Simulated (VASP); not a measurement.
# Ge: single point with PBEsol

The system is Ge.

```
Ge
1.0
     0.00000    2.83788    2.83788
     2.83788    0.00000    2.83788
     2.83788    2.83788    0.00000
Ge
2
Direct
  0.00000 0.00000 0.00000
  0.25000 0.25000 0.25000
```

```
Program                : VASP 6.6.1
Task                   : single point
Functional             : PBEsol
Potentials or basis    : VASP PAW PBE potentials, release 64 (Ge_d)
Cutoff                 : 500 eV
k mesh                 : 12 × 12 × 12
Occupations            : gaussian, width 0.1 eV
Spin                   : no spin polarisation
Dipole correction      : no
Further INCAR settings : ALGO = Normal; EDIFF = 1e-06; NBANDS = 21
```

```json
{
  "Pressure": "-0.5 GPa",
  "Band gap on the k mesh": "zero (filled and empty bands touch)"
}
```

Levels at points of the mesh, in eV from the Fermi level:
```
           k point  band 11  band 12  band 13  band 14  band 15  band 16  band 17  band 18
(0.00, 0.00, 0.00)   -12.73    -0.10    -0.01    -0.01    -0.01     2.52     2.52     2.52
(0.50, 0.00, 0.00)   -10.66    -7.59    -1.40    -1.40     0.09     3.70     3.70     6.95
(0.50, 0.50, 0.00)    -8.87    -8.87    -3.06    -3.06     0.67     0.67     9.40     9.40
```

Run time: 53 s on 1 thread of Intel Xeon 8481C, with other jobs on the host, peak memory 0.2 GiB.

Caveat: semilocal functionals underestimate gaps, and a narrow one can read as zero; the PAW data sets were made with another functional, which shifts forces and pressure a little.
